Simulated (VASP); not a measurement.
Runs of VASP 6.6.1 on TiO2. The typed cell holds 9 atoms: a = 2.968 Å, b = 4.708 Å, c = 7.241 Å, α = 88.08°, β = 78.18°, γ = 90.00°. 

```csv
task,level,potentials or basis,U,cell,k mesh,cutoff (eV),smearing,gap on the mesh (eV),pressure (GPa),relaxed volume (Å³/atom),largest force (eV/Å)
single point,r2SCAN,"VASP PAW PBE potentials, release 64 (Ti_sv, O)",-,as given,9 × 6 × 4,520,fermi-dirac 0.05 eV,2.63,0.1,-,0.05
single point,PBE,"VASP PAW PBE potentials, release 64 (Ti_sv, O)",-,as given,9 × 6 × 4,520,gaussian 0.014 eV,2.24,4.4,-,0.18
relaxation of cell and atoms,LDA+U,"VASP PAW LDA potentials, release 64 (Ti_sv, O)",Ti d U = 3.0 eV,relaxed,7 × 5 × 3,600,fermi-dirac 0.05 eV,2.62,0.0,10.85,0.01
relaxation of cell and atoms,LDA,"VASP PAW LDA potentials, release 64 (Ti_sv, O)",-,relaxed,7 × 5 × 3,600,fermi-dirac 0.05 eV,(b),0.0,(a),0.01
single point,PBE,"VASP PAW PBE potentials, release 64 (Ti_sv, O)",-,as given,9 × 6 × 4,520,gaussian 0.013 eV,2.24,4.4,-,0.18
```

Alike in all rows: no spin polarisation.

**Question.** Fill in the values left out.

**Answer.** (a) 10.60; (b) 2.30.

Caveats: the cell stands under pressure (at least some runs); the PAW data sets were made with another functional, which shifts forces and pressure a little (at least some runs).

A k mesh can miss the band edges.

Wall time of the runs with 9 atoms in the input: PBE single point (2 runs), 5.6 to 6.6 min each on one MPI rank; LDA+U cell relaxation, 18 min on 4 MPI ranks; r2SCAN single point, 21 min on one MPI rank; LDA cell relaxation, 46 min on one MPI rank. They ran on various AMD EPYC and Intel Xeon processors. Each time covers all that its run computed. The hosts were shared, so the times are rough.
